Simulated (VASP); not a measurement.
# MoSeS in VASP: single point with LDA

Aim: the single point of MoSeS with LDA.

All numbers are computed with VASP 6.6.1; they aren't measurements. Logs are shortened: lines on timing, memory, paths and dates and some standing lists are left out, and cuts for length are marked.

## Step 1: The cell of the first run

The cell holds a slab with vacuum, 3 atoms: a = 3.214 Å, b = 3.214 Å, c = 24.560 Å, α = 90.00°, β = 90.00°, γ = 120.00°.

## Step 2: Single point, LDA

INCAR

```
SYSTEM = MoSeS
ALGO = Normal ; DIPOL = 0.5 0.5 0.629
EDIFF = 1E-6 ; ENCUT = 400
GGA = CA ; GGA_COMPAT = .FALSE.
IDIPOL = 3 ; ISIF = 2
ISMEAR = 0 ; LASPH = .TRUE.
LCHARG = .FALSE. ; LDIPOL = .TRUE.
LREAL = .FALSE. ; LWAVE = .FALSE.
NBANDS = 20 ; NELM = 120
NELMDL = -8 ; PREC = Accurate
SIGMA = 0.04
```

KPOINTS

```
k-points
0
G
  12 12 1
  0 0 0
```

POSCAR

```
MoSeS
1.0
    3.2142828270      0.0000000000      0.0000000000
   -1.6071414135      2.7836505831      0.0000000000
    0.0000000000      0.0000000000     24.5600000000
S Mo Se
1 1 1
Direct
    0.0000000000      0.0000000000      0.5656758432
    0.3333333333      0.6666666667      0.6270829426
    0.0000000000      0.0000000000      0.6954237868
```

Potentials or basis: VASP PAW LDA potentials, release 64 (S, Mo_sv, Se).

Run with:

```bash
$ cat potpaw_LDA.64/S/POTCAR potpaw_LDA.64/Mo_sv/POTCAR potpaw_LDA.64/Se/POTCAR > POTCAR
$ mpirun -np 1 vasp_std > vasp.out
```

OUTCAR:

```text
SYSTEM = MoSeS
   EDIFF = 1E-6
   ENCUT = 400
   GGA = CA
   ISIF = 2
   ISMEAR = 0
   LASPH = .TRUE.
   LREAL = .FALSE.
   NELM = 120
   NELMDL = -8
   PREC = Accurate

 ion  position               nearest neighbor table
   1  0.000  0.000  0.566-   2 2.39   2 2.39   2 2.39
   2  0.333  0.667  0.627-   1 2.39   1 2.39   1 2.39   3 2.50   3 2.50   3 2.50
   3  0.000  0.000  0.695-   2 2.50   2 2.50   2 2.50

  LATTYP: Found a hexagonal cell.
 ALAT       =     3.2142828270
 C/A-ratio  =     7.6408957525

  Lattice vectors:

 A1 = (   3.2142828270,   0.0000000000,   0.0000000000)
 A2 = (  -1.6071414135,   2.7836505831,   0.0000000000)
 A3 = (   0.0000000000,   0.0000000000,  24.5600000000)

Analysis of symmetry for initial positions (statically):
=====================================================================
 Subroutine PRICEL returns:
 Original cell was already a primitive cell.

 Routine SETGRP: Setting up the symmetry group for a
 hexagonal supercell.

 Subroutine GETGRP returns: Found  6 space group operations
 (whereof  6 operations were pure point group operations)
 out of a pool of 24 trial point group operations.

The static configuration has the point symmetry C_3v.

Analysis of symmetry for dynamics (positions and initial velocities):
=====================================================================
 Subroutine PRICEL returns:
 Original cell was already a primitive cell.

 Routine SETGRP: Setting up the symmetry group for a
 hexagonal supercell.

 Subroutine GETGRP returns: Found  6 space group operations
 (whereof  6 operations were pure point group operations)
 out of a pool of 24 trial point group operations.

The dynamic configuration has the point symmetry C_3v.

 Subroutine INISYM returns: Found  6 space group operations
 (whereof  6 operations are pure point group operations),
 and found     1 'primitive' translations

----------------------------------------------------------------------------------------

                                     Primitive cell

  volume of cell :     219.7491

  direct lattice vectors                    reciprocal lattice vectors
     3.214282827  0.000000000  0.000000000     0.311111391  0.179620245  0.000000000
    -1.607141413  2.783650583  0.000000000     0.000000000  0.359240490  0.000000000
     0.000000000  0.000000000 24.560000000     0.000000000  0.000000000  0.040716612

  length of vectors
     3.214282827  3.214282827 24.560000000     0.359240490  0.359240490  0.040716612
[... 83 lines left out ...]
   ISIF   =      2    stress and relaxation
   ISYM   =      2    0-nonsym 1-usesym 2-fastsym
   POTIM  = 0.5000    time-step for ionic-motion
   TEBEG  =    0.0;   TEEND  =   0.0 temperature during run
   PSTRESS=    0.0 pullay stress
   NELECT =      26.0000    total number of electrons
   NUPDOWN=      -1.0000    fix difference up-down
   EMIN   =  10.00;   EMAX   =-10.00  energy-range for DOS
   EFERMI =   0.00;   METHOD = LEGACY
   ISMEAR =     0;   SIGMA  =   0.04  broadening in eV -4-tet -1-fermi 0-gaus
   EFERMI_NEDOS =   21; number of points for ismear=-14 and -15
   IALGO  =     38    algorithm
   IMIX   =      4    mixing-type and parameters
     AMIX     =   0.40;   BMIX     =  1.00
     AMIX_MAG =   1.60;   BMIX_MAG =  1.00
  volume/ion in A,a.u.               =      73.25       494.31
  Fermi-wavevector in a.u.,A,eV,Ry     =   0.803693  1.518760  8.788310  0.645923
  Thomas-Fermi vector in A             =   1.911609
   LORBIT       =      0    0 simple, 1 ext, 2 COOP (PROOUT), +10 PAW based schemes
   GGA     = CA    functional components
   LHFCALC =     F    Hartree Fock is set to
   AEXX    =    0.0000 exact exchange contribution
   IVDW    =     0    specifies the selected vdW correction
   LEPSILON=     F    determine dielectric tensor
   LRPA    =     F    only Hartree local field effects (RPA)
 non-spin polarized calculation
 Gauss-broadening in eV      SIGMA  =   0.04
  energy-cutoff  :      400.00
  volume of cell :      219.75
 maximum number of plane-waves:      4028
 NGX is ok and might be reduce to    24
   NGX = 11   NGY = 11   NGZ = 81

 dipolmoment           0.000000      0.000000      0.000018 electrons x Angstroem

 number of electron      26.0000001 magnetization

 dipolmoment           0.000000      0.000000     -0.034087 electrons x Angstroem

 Free energy of the ion-electron system (eV)
  ---------------------------------------------------
  ext. energy  EPLUGINS =         0.00000000
  ---------------------------------------------------
  free energy    TOTEN  =       -23.40431167 eV

  energy without entropy =      -23.40431167  energy(sigma->0) =      -23.40431167

 E-fermi :  -2.3913     XC(G=0):  -3.2660

 val. band max:       -2.7401535853   @ k =   0.0000   0.0000   0.0000
 cond. band min:      -1.1247154719   @ k =   0.3333   0.3333   0.0000
 fundamental gap:      1.6154381135
 Fermi energy:        -2.3913345892

 k-point     1 :       0.0000    0.0000    0.0000
  band No.  band energies     occupation
      1     -63.1452      2.00000
      2     -37.5241      2.00000
      3     -37.2917      2.00000
      4     -37.2917      2.00000
      5     -17.0854      2.00000
      6     -15.6500      2.00000
[... 426 lines left out ...]
     19       4.4561      0.00000
     20       6.6233      0.00000

------------------------ aborting loop because EDIFF is reached ----------------------------------------

 vacuum level on the upper side and lower side of the slab       (xc-potential included)        -0.347         0.326

  FORCE on cell =-STRESS in cart. coord.  units (eV):
  Direction    XX          YY          ZZ          XY          YZ          ZX
  --------------------------------------------------------------------------------------
  -------------------------------------------------------------------------------------
  Total       -0.8882384     -0.8882384      0.0238194     -0.0000000     -0.0000000      0.0000000
  in kB       -6.4760915     -6.4760915      0.1736659     -0.0000000     -0.0000000      0.0000000
  external PRESSURE =      -4.2595057 kB  Pullay stress =       0.0000000 kB

 VOLUME and BASIS-vectors are now :
 -----------------------------------------------------------------------------
  energy-cutoff  :      400.00
  volume of cell :      219.75
      direct lattice vectors                 reciprocal lattice vectors
     3.214282827  0.000000000  0.000000000     0.311111391  0.179620245  0.000000000
    -1.607141413  2.783650583  0.000000000     0.000000000  0.359240490  0.000000000
     0.000000000  0.000000000 24.560000000     0.000000000  0.000000000  0.040716612

 POSITION                                       TOTAL-FORCE (eV/Angst)
 -----------------------------------------------------------------------------------
      0.00000      0.00000     13.89300         0.000000     -0.000000     -0.004322
     -0.00000      1.85577     15.40116        -0.000000      0.000000     -0.062466
      0.00000      0.00000     17.07961         0.000000     -0.000000      0.066789
 -----------------------------------------------------------------------------------
    total drift:                                0.000001     -0.000000      0.000681

  FREE ENERGIE OF THE ION-ELECTRON SYSTEM (eV)
  ---------------------------------------------------
  free  energy   TOTEN  =       -23.4043116747 eV

  energy  without entropy=      -23.4043116747  energy(sigma->0) =      -23.40431167

 vacuum level on the upper side and lower side of the slab         2.779         3.478
```

stdout:

```text
POSCAR found type information on POSCAR S MoSe
 POSCAR found :  3 types and       3 ions
 scaLAPACK will be used
 LDA part: xc-table for (Slater(with rela. corr.)+CA(PZ))
 , standard interpolation
 POSCAR, INCAR and KPOINTS ok, starting setup
 FFT: planning ... GRIDC
 FFT: planning ... GRID_SOFT
 FFT: planning ... GRID
 WAVECAR not read
 entering main loop
```

It took 3.5 min on 1 thread of Intel Xeon 8259CL, shared host; peak memory 0.26 GiB.

What came out:

* Free energy: -23.4043 eV
* Largest force: 0.067 eV/Å
* Band gap on the k mesh: 1.62 eV (least direct gap 1.64 eV)

Forces on the atoms (eV/Å):
```
S    0.000  0.000 -0.004
Mo   0.000  0.000 -0.062
Se   0.000  0.000  0.067
```

Levels at points of the mesh, in eV from the valence-band top:
| k point | band 10 | band 11 | band 12 | band 13 | band 14 | band 15 | band 16 | band 17 |
| --- | --- | --- | --- | --- | --- | --- | --- | --- |
| (0.00, 0.00, 0.00) | -1.91 | -1.24 | -1.24 | 0.00 | 2.93 | 2.93 | 3.32 | 3.32 |
| (0.50, 0.00, 0.00) | -3.06 | -1.84 | -0.72 | -0.61 | 2.18 | 2.61 | 3.79 | 4.39 |
